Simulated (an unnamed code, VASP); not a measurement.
Two plane-wave programs on TaN

Contents of INCAR:

```
SYSTEM = TaN
PREC = Accurate
ENCUT = 520
EDIFF = 1E-6
ISMEAR = 0
SIGMA = 0.1
LREAL = Auto
LASPH = .TRUE.
NELM = 100
ALGO = Fast
ISIF = 2
LWAVE = .FALSE.
LCHARG = .FALSE.
LDIPOL = .TRUE.
IDIPOL = 3
DIPOL = 0.5 0.5 0.443
GGA = PE
NBANDS = 114
```

File KPOINTS:

```
regular mesh
0
G
  3 3 1
  0 0 0
```

The input POSCAR:

```
TaN
1.0
    6.2469625124      0.0000000000      0.0000000000
    0.0000000000      6.2469625124      0.0000000000
    0.0000000000      0.0000000000     23.0086695543
Ta N
12 12
Direct
    0.5000000000      0.5000000000      0.3476950278
    0.5000000000      0.0000000000      0.3476950278
    0.0000000000      0.5000000000      0.3476950278
    0.0000000000      0.0000000000      0.3476950278
    0.7232786631      0.7518580589      0.4416558582
    0.7712029496      0.2518759916      0.4439225386
    0.2823516744      0.7429168730      0.4410202820
    0.2260802525      0.2591243231      0.4409281501
   -0.0175201229      0.0123039602      0.5291964796
   -0.0052408629      0.4944949769      0.5305232741
    0.5070997986     -0.0055943412      0.5301941406
    0.4983973956      0.5075023390      0.5635814971
    0.2500000000      0.2500000000      0.3476950278
    0.2500000000      0.7500000000      0.3476950278
    0.7500000000      0.2500000000      0.3476950278
    0.7500000000      0.7500000000      0.3476950278
    0.5066356840      0.4742191633      0.4430510945
    0.4900735923      0.0305030868      0.4393809697
   -0.0066888422      0.5346748988      0.4396232120
    0.0111261473     -0.0278700245      0.4396030590
    0.7586580016      0.7525968612      0.5419400922
    0.7389896141      0.2572019517      0.5464031664
    0.2515195676      0.7472620170      0.5377110372
    0.2424650457      0.2456341818      0.5394146797
```

Input for the unnamed code:

```yaml
crystal:
  lattice:
    - [6.2469625124, 0.0, 0.0]
    - [0.0, 6.2469625124, 0.0]
    - [0.0, 0.0, 23.0086695543]
  atoms:
    - { symbol: Ta, position: [0.5, 0.5, 0.3476950278] }
    - { symbol: Ta, position: [0.5, 0.0, 0.3476950278] }
    - { symbol: Ta, position: [0.0, 0.5, 0.3476950278] }
    - { symbol: Ta, position: [0.0, 0.0, 0.3476950278] }
    - { symbol: "N", position: [0.25, 0.25, 0.3476950278] }
    - { symbol: "N", position: [0.25, 0.75, 0.3476950278] }
    - { symbol: "N", position: [0.75, 0.25, 0.3476950278] }
    - { symbol: "N", position: [0.75, 0.75, 0.3476950278] }
    - { symbol: Ta, position: [0.7232786631, 0.7518580589, 0.4416558582] }
    - { symbol: Ta, position: [0.7712029496, 0.2518759916, 0.4439225386] }
    - { symbol: Ta, position: [0.2823516744, 0.742916873, 0.441020282] }
    - { symbol: Ta, position: [0.2260802525, 0.2591243231, 0.4409281501] }
    - { symbol: "N", position: [0.506635684, 0.4742191633, 0.4430510945] }
    - { symbol: "N", position: [0.4900735923, 0.0305030868, 0.4393809697] }
    - { symbol: "N", position: [-0.0066888422, 0.5346748988, 0.439623212] }
    - { symbol: "N", position: [0.0111261473, -0.0278700245, 0.439603059] }
    - { symbol: Ta, position: [-0.0175201229, 0.0123039602, 0.5291964796] }
    - { symbol: Ta, position: [-0.0052408629, 0.4944949769, 0.5305232741] }
    - { symbol: Ta, position: [0.5070997986, -0.0055943412, 0.5301941406] }
    - { symbol: Ta, position: [0.4983973956, 0.507502339, 0.5635814971] }
    - { symbol: "N", position: [0.7586580016, 0.7525968612, 0.5419400922] }
    - { symbol: "N", position: [0.7389896141, 0.2572019517, 0.5464031664] }
    - { symbol: "N", position: [0.2515195676, 0.747262017, 0.5377110372] }
    - { symbol: "N", position: [0.2424650457, 0.2456341818, 0.5394146797] }
basis:
  ecutwfc: 420
kpoints:
  mp_grid: { grid: [3, 3, 1] }
hamiltonian:
  xc: pbe
scf:
  occupations: { method: gaussian, width: 0.1 }
output:
  forces: true
  eigenvalues: true
  write_density: true
  volumetric_format: npy
efield:
  axis: 3
  dipole_correction: true
  ramp_width: 0.04
```

Alike in both runs: task single point; functional PBE; k mesh 3 × 3 × 1; occupations gaussian, width 0.1 eV; no spin polarisation.

|  | VASP | unnamed code |
| --- | --- | --- |
| version | VASP 6.6.1 | unnamed code |
| potentials or method | VASP PAW PBE potentials, release 64 (Ta_pv, N) | scalar-relativistic, plane waves, PAW |
| plane-wave cutoff (eV) | 520 | 420 |
| valence electrons in the cell | 192 | 216 |

```csv
,VASP,unnamed code,unnamed code less VASP
gap on the k mesh at the Fermi level (eV),none,none,-
rms of the force components (eV/Å),0.761,0.763,+0.0017
```

A gap of «none» marks a metal or a gap that the smearing closes. With one functional, cell and mesh, what is left measures potentials, basis and numerics. VASP's potentials hold 192 valence electrons a cell and the unnamed code's 216, so a difference there can come from the potentials and not from the codes.

Spin-orbit coupling is off throughout.

Run times:

|  | unnamed code | VASP |
| --- | --- | --- |
| wall time | 11 s | not given |
| run on | 4 threads | 1 core |
| processor | Intel Xeon 6975P-C (Granite Rapids) | virtual AMD Turin |
| launch command | `dft run input.yaml --threads 4 --pin off --max-ram 10240MiB --backend cpu --events-out ev --progress --plain --runs-dir out` | `mpirun -np 1 vasp_std > vasp.out` |

Each time is that of a single run on a shared host, so it is rough. A time includes anything else that the run computed. The unnamed code was a development build.
